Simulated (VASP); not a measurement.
# Mg (P6_3/mmc) in VASP: a series of runs, part 2 of 2

VASP 6.6.1. Earlier steps stand in the parts before.

### 3 Single point, PBEsol

This run uses another cell than the first one, of 22.48 Å³/atom.

File INCAR:

```
PREC = Accurate ; ENCUT = 600
EDIFF = 1E-6 ; ISMEAR = 0
SIGMA = 0.1 ; LREAL = False
LASPH = True ; NELM = 120
ALGO = Normal ; ISIF = 2
LWAVE = False ; LCHARG = False
GGA = PS ; NBANDS = 9
GGA_COMPAT = False
```

File KPOINTS:

```
regular mesh
0
Gamma
  12 12 8
```

File POSCAR:

```
Mg
1.0
    3.1925957490      0.0000000000      0.0000000000
   -1.5962978745      2.7648690227      0.0000000000
    0.0000000000      0.0000000000      5.0942240221
Mg
2
Direct
    0.3333333333      0.6666666667      0.2500000000
    0.6666666667      0.3333333333      0.7500000000
```

Potentials or basis: VASP PAW PBE potentials, release 64 (Mg).

Launch:

```bash
cat potpaw_PBE.64/Mg/POTCAR > POTCAR
mpirun -np 1 vasp_std > vasp.out
```

OUTCAR:

```text
PREC = Accurate
   ENCUT = 600
   EDIFF = 1E-6
   ISMEAR = 0
   LREAL = False
   LASPH = True
   NELM = 120
   ISIF = 2
   GGA = PS

 ion  position               nearest neighbor table
   1  0.333  0.667  0.250-   2 3.14   2 3.14   2 3.14   2 3.14   2 3.14   2 3.14
   2  0.667  0.333  0.750-   1 3.14   1 3.14   1 3.14   1 3.14   1 3.14   1 3.14

  LATTYP: Found a hexagonal cell.
 ALAT       =     3.1925957490
 C/A-ratio  =     1.5956370373

  Lattice vectors:

 A1 = (   3.1925957490,   0.0000000000,   0.0000000000)
 A2 = (  -1.5962978745,   2.7648690227,   0.0000000000)
 A3 = (   0.0000000000,   0.0000000000,   5.0942240221)

Analysis of symmetry for initial positions (statically):
=====================================================================
 Subroutine PRICEL returns:
 Original cell was already a primitive cell.

 Routine SETGRP: Setting up the symmetry group for a
 hexagonal supercell.

 Subroutine GETGRP returns: Found 24 space group operations
 (whereof 12 operations were pure point group operations)
 out of a pool of 24 trial point group operations.

The static configuration has the point symmetry D_3d.
 The point group associated with its full space group is D_6h.

Analysis of symmetry for dynamics (positions and initial velocities):
=====================================================================
 Subroutine PRICEL returns:
 Original cell was already a primitive cell.

 Routine SETGRP: Setting up the symmetry group for a
 hexagonal supercell.

 Subroutine GETGRP returns: Found 24 space group operations
 (whereof 12 operations were pure point group operations)
 out of a pool of 24 trial point group operations.

The dynamic configuration has the point symmetry D_3d.
 The point group associated with its full space group is D_6h.

 Subroutine INISYM returns: Found 24 space group operations
 (whereof 12 operations are pure point group operations),
 and found     1 'primitive' translations

----------------------------------------------------------------------------------------

                                     Primitive cell

  volume of cell :      44.9673

  direct lattice vectors                    reciprocal lattice vectors
     3.192595749  0.000000000  0.000000000     0.313224748  0.180840393  0.000000000
    -1.596297875  2.764869023  0.000000000     0.000000000  0.361680786  0.000000000
     0.000000000  0.000000000  5.094224022     0.000000000  0.000000000  0.196300751

  length of vectors
     3.192595749  3.192595749  5.094224022     0.361680786  0.361680786  0.196300751

  position of ions in fractional coordinates (direct lattice)
     0.333333333  0.666666667  0.250000000
     0.666666667  0.333333333  0.750000000

  ion indices of the primitive-cell ions
   primitive index   ion index
                 1           1
                 2           2

----------------------------------------------------------------------------------------

 KPOINTS: regular mesh

Automatic generation of k-mesh.
 Grid dimensions read from file:
 generate k-points for:   12   12    8
[... 21 lines left out ...]
  0.000000  0.000000  0.000000      1.000000
  0.083333 -0.000000  0.000000      6.000000
  0.166667 -0.000000  0.000000      6.000000
  0.250000 -0.000000  0.000000      6.000000
  0.333333 -0.000000  0.000000      6.000000
  0.416667 -0.000000  0.000000      6.000000
[... 16 lines left out ...]
  0.250000 -0.000000  0.125000     12.000000
  0.333333 -0.000000  0.125000     12.000000
 [... further k-points ...]
   k-points           NKPTS =     95   k-points in BZ     NKDIM =     95   number of bands    NBANDS=      9
   number of dos      NEDOS =    301   number of ions     NIONS =      2
   total plane-waves  NPLWV =  32928
   dimension x,y,z NGX =    28 NGY =   28 NGZ =   42
   dimension x,y,z NGXF=    56 NGYF=   56 NGZF=   84
   ions per type =               2
   NGX,Y,Z   is equivalent  to a cutoff of  14.58, 14.58, 13.71 a.u.
   NGXF,Y,Z  is equivalent  to a cutoff of  29.16, 29.16, 27.41 a.u.
 SYSTEM =  unknown system
   PREC   = accura    normal or accurate (medium, high low for compatibility)
   ISTART =      0    job   : 0-new  1-cont  2-samecut
   ICHARG =      2    charge: 1-file 2-atom 10-const
   ISPIN  =      1    spin polarized calculation?
   LNONCOLLINEAR =      F non collinear calculations
   LSORBIT =      F    spin-orbit coupling
   LASPH  =      T    aspherical Exc in radial PAW
   ENCUT  =  600.0 eV  44.10 Ry    6.64 a.u.   6.38  6.38 10.17*2*pi/ulx,y,z
   NELM   =    120;   NELMIN=  2; NELMDL= -5     # of ELM steps
   EDIFF  = 0.1E-05   stopping-criterion for ELM
   LREAL  =      F    real-space projection
   EDIFFG = 0.1E-04   stopping-criterion for IOM
   NSW    =      0    number of steps for IOM
   IBRION =     -1    ionic relax: 0-MD 1-quasi-New 2-CG
   NFREE  =      0    steps in history (QN), initial steepest desc. (CG)
   ISIF   =      2    stress and relaxation
   ISYM   =      2    0-nonsym 1-usesym 2-fastsym
   POTIM  = 0.5000    time-step for ionic-motion
   TEBEG  =    0.0;   TEEND  =   0.0 temperature during run
   PSTRESS=    0.0 pullay stress
   NELECT =       4.0000    total number of electrons
   NUPDOWN=      -1.0000    fix difference up-down
   EMIN   =  10.00;   EMAX   =-10.00  energy-range for DOS
   EFERMI =   0.00;   METHOD = LEGACY
   ISMEAR =     0;   SIGMA  =   0.10  broadening in eV -4-tet -1-fermi 0-gaus
   EFERMI_NEDOS =   21; number of points for ismear=-14 and -15
   IALGO  =     38    algorithm
   IMIX   =      4    mixing-type and parameters
     AMIX     =   0.40;   BMIX     =  1.00
     AMIX_MAG =   1.60;   BMIX_MAG =  1.00
  volume/ion in A,a.u.               =      22.48       151.73
  Fermi-wavevector in a.u.,A,eV,Ry     =   0.730796  1.381004  7.266359  0.534062
  Thomas-Fermi vector in A             =   1.822854
   LORBIT       =      0    0 simple, 1 ext, 2 COOP (PROOUT), +10 PAW based schemes
   GGA     = PS    functional components
   LHFCALC =     F    Hartree Fock is set to
   AEXX    =    0.0000 exact exchange contribution
   IVDW    =     0    specifies the selected vdW correction
   LEPSILON=     F    determine dielectric tensor
   LRPA    =     F    only Hartree local field effects (RPA)
 non-spin polarized calculation
 Gauss-broadening in eV      SIGMA  =   0.10
  energy-cutoff  :      600.00
  volume of cell :       44.97
 maximum number of plane-waves:      1530
 NGX is ok and might be reduce to    28

 number of electron       4.0000000 magnetization

 Free energy of the ion-electron system (eV)
  ---------------------------------------------------
  ext. energy  EPLUGINS =         0.00000000
  ---------------------------------------------------
  free energy    TOTEN  =        -3.44855196 eV

  energy without entropy =       -3.44456866  energy(sigma->0) =       -3.44656031

 E-fermi :   2.6285     XC(G=0):  -8.5990

 val. band max:        2.6225753219   @ k =   0.4167   0.1667   0.5000
 cond. band min:       2.6521664928   @ k =   0.3333   0.3333   0.3750
 fundamental gap:      0.0295911709
 Fermi energy:         2.6285322035

 k-point     1 :       0.0000    0.0000    0.0000
  band No.  band energies     occupation
      1      -4.3184      2.00000
      2       1.0734      2.00000
      3       1.6267      2.00000
      4      13.5627      0.00000
      5      13.5627      0.00000
      6      13.6810      0.00000
      7      13.6810      0.00000
      8      14.7088      0.00000
      9      16.1437      0.00000
[... 265 lines left out ...]
 k-point    24 :       0.3333   -0.0000    0.1250
  band No.  band energies     occupation
      1      -2.0616      2.00000
      2       2.0532      2.00000
      3       4.0453      0.00000
      4       5.1762      0.00000
      5       8.1407      0.00000
      6      10.0376      0.00000
      7      10.2220      0.00000
      8      12.1714      0.00000
      9      13.6576      0.00000

 [... further k-points ...]

------------------------ aborting loop because EDIFF is reached ----------------------------------------

  FORCE on cell =-STRESS in cart. coord.  units (eV):
  Direction    XX          YY          ZZ          XY          YZ          ZX
  --------------------------------------------------------------------------------------
  -------------------------------------------------------------------------------------
  Total       -0.0082286     -0.0082286     -0.0084832     -0.0000000      0.0000000      0.0000000
  in kB       -0.2931847     -0.2931847     -0.3022567     -0.0000000      0.0000000      0.0000000
  external PRESSURE =      -0.2962087 kB  Pullay stress =       0.0000000 kB

 VOLUME and BASIS-vectors are now :
 -----------------------------------------------------------------------------
  energy-cutoff  :      600.00
  volume of cell :       44.97
      direct lattice vectors                 reciprocal lattice vectors
     3.192595749  0.000000000  0.000000000     0.313224748  0.180840393  0.000000000
    -1.596297875  2.764869023  0.000000000     0.000000000  0.361680786  0.000000000
     0.000000000  0.000000000  5.094224022     0.000000000  0.000000000  0.196300751

 POSITION                                       TOTAL-FORCE (eV/Angst)
 -----------------------------------------------------------------------------------
     -0.00000      1.84325      1.27356        -0.000000     -0.000000      0.000000
      1.59630      0.92162      3.82067         0.000000      0.000000      0.000000
 -----------------------------------------------------------------------------------
    total drift:                                0.000000     -0.000000      0.000000

  FREE ENERGIE OF THE ION-ELECTRON SYSTEM (eV)
  ---------------------------------------------------
  free  energy   TOTEN  =        -3.4485519565 eV

  energy  without entropy=       -3.4445686609  energy(sigma->0) =       -3.44656031
```

Wall time 24 s (1 thread of Intel Xeon 8481C, shared host); peak memory 0.2 GiB.

What came out:

| Property | Result |
| --- | --- |
| Free energy | -3.4486 eV |
| Pressure | 0.0 GPa |
| Band gap on the k mesh | zero (bands 2 and 3 overlap by 2.03 eV) |

Caveat: the PAW data sets were made with another functional, which shifts forces and pressure a little.

The gap in the log of VASP goes by the Fermi energy; the results here count the filled bands.